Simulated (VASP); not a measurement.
Wanted: the native input for a VASP 6.6.1 run.

- Task: single point
- Functional: PBEsol
- Potentials or basis: VASP PAW PBE potentials, release 64 (Ni_sv_GW, O)
- Cutoff: 700 eV
- k mesh: 12 × 12 × 6
- Occupations: gaussian, width 0.05 eV
- Spin: no spin polarisation
- Dipole correction: no
- Further INCAR settings: ALGO = Normal; EDIFF = 1e-06; NBANDS = 22

The structure of NiO2 lies in POSCAR:

```
NiO2
1.0
    2.8419904474      0.0000000000      0.0000000000
   -1.4209952237      2.4612359247      0.0000000000
    0.0000000000      0.0000000000      4.7717019612
Ni O
1 2
Direct
    0.0000000000      0.0000000000      0.5000000000
    0.6666666667      0.3333333333      0.6625222406
    0.3333333333      0.6666666667      0.3374777594
```

This cell differs from its parent crystal: atoms shifted along a free coordinate, c/a of the conventional cell at fixed volume 1.6790.

These files were run (other wordings do the same):

INCAR

```
PREC = Accurate
ENCUT = 700
EDIFF = 1E-6
ISMEAR = 0
SIGMA = 0.05
LREAL = False
LASPH = True
NELM = 120
ALGO = Normal
ISIF = 2
LWAVE = False
LCHARG = False
GGA = PS
NBANDS = 22
GGA_COMPAT = False
```

KPOINTS

```
Automatic mesh
0
Gamma
  12 12 6
```

Potentials or basis: VASP PAW PBE potentials, release 64 (Ni_sv_GW, O).

The run is started by

```console
$ cat potpaw_PBE.64/Ni_sv_GW/POTCAR potpaw_PBE.64/O/POTCAR > POTCAR
$ mpirun -np 1 vasp_std > vasp.out
```

Results of the run:

The pressure is 13.8 GPa and the largest force is 2.634 eV/Å. The band gap on the k mesh is 0.83 eV (least direct gap 1.30 eV).

Caveat: the stress differs along the axes, from 12 to 18 GPa; the PAW data sets were made with another functional, which shifts forces and pressure a little; the run has no spin polarisation.

Wall time 2.6 min on 1 thread of Intel(R) Xeon(R) Platinum 8259CL CPU @ 2.50GHz (Skylake/Cascade Lake), with other jobs on the host, peak memory 0.27 GiB.
